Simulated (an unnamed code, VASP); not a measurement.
One calculation of Be, two programs

INCAR

```
PREC = Accurate ; ENCUT = 520
EDIFF = 1E-6 ; ISMEAR = -1
SIGMA = 0.1 ; LREAL = False
LASPH = True ; NELM = 60
ALGO = Normal ; ISIF = 2
LWAVE = False ; LCHARG = False
GGA = PS ; NBANDS = 12
```

The input KPOINTS:

```
Automatic mesh
0
Gamma
  18 18 5
```

File POSCAR:

```
Be
1.0
    2.2767784540      0.0000000000      0.0000000000
   -1.1383892270      1.9717479799      0.0000000000
    0.0000000000      0.0000000000      7.2541480254
Be
4
Direct
    0.0000000000      0.0000000000      1.0000000000
    0.0000000000      0.0000000000      0.5000000000
    0.3333333333      0.6666666667      0.2500000000
    0.6666666667      0.3333333333      0.7500000000
```

Input for the unnamed code:

```yaml
crystal:
  lattice:
    - [2.276778454, 0.0, 0.0]
    - [-1.138389227, 1.9717479799, 0.0]
    - [0.0, 0.0, 7.2541480254]
  atoms:
    - { symbol: Be, position: [0.0, 0.0, 1.0] }
    - { symbol: Be, position: [0.0, 0.0, 0.5] }
    - { symbol: Be, position: [0.3333333333, 0.6666666667, 0.25] }
    - { symbol: Be, position: [0.6666666667, 0.3333333333, 0.75] }
hamiltonian:
  xc: pbesol
  pseudopotentials:
    kind: paw
    paw:
      Be: "pseudopotentials/Be.paw"
basis:
  ecutwfc: 420
  fft_grid_basis: typed
kpoints:
  mp_grid: { grid: [18, 18, 5], shift: [0, 0, 0] }
magnetization:
  spin_polarized: false
scf:
  occupations: { method: fermi_dirac, width: 0.1 }
  lower_state_search: "off"
output:
  stress: true
```

Alike in both runs: task single point; functional PBEsol; k mesh 18 × 18 × 5; occupations fermi-dirac, width 0.1 eV; no spin polarisation.

|  | VASP | unnamed code |
| --- | --- | --- |
| version | VASP 6.6.1 | unnamed code |
| potentials or method | VASP PAW PBE potentials, release 64 (Be) | plane waves (420 eV) with PAW, scalar-relativistic |
| plane-wave cutoff (eV) | 520 | 420 |
| valence electrons in the cell | 8 | 8 |

```csv
,VASP,unnamed code,unnamed code less VASP
pressure (GPa),-4.2,-4.5,-0.33
"traceless stress, the component that is largest in VASP (GPa)",0.31,0.27,-0.036
```

VASP's potentials were made for PBE, not for PBEsol, and the unnamed code warns of the same on its side. With one functional, cell and mesh, what is left measures potentials, basis and numerics.

Cost of the runs:

|  | unnamed code | VASP |
| --- | --- | --- |
| wall time | 1.3 s | not given |
| run on | 2 threads | 1 core |
| processor | Intel Xeon Platinum 8259CL (Skylake/Cascade Lake) | Intel Xeon Platinum 8488C (Sapphire Rapids) |
| launch command | not recorded | `mpirun -np 1 vasp_std > vasp.out` |

Each run was timed once on a host shared with other jobs, which can slow it. A run may also have computed things that aren't shown. The unnamed code was a development build. These times show the scale of the cost.
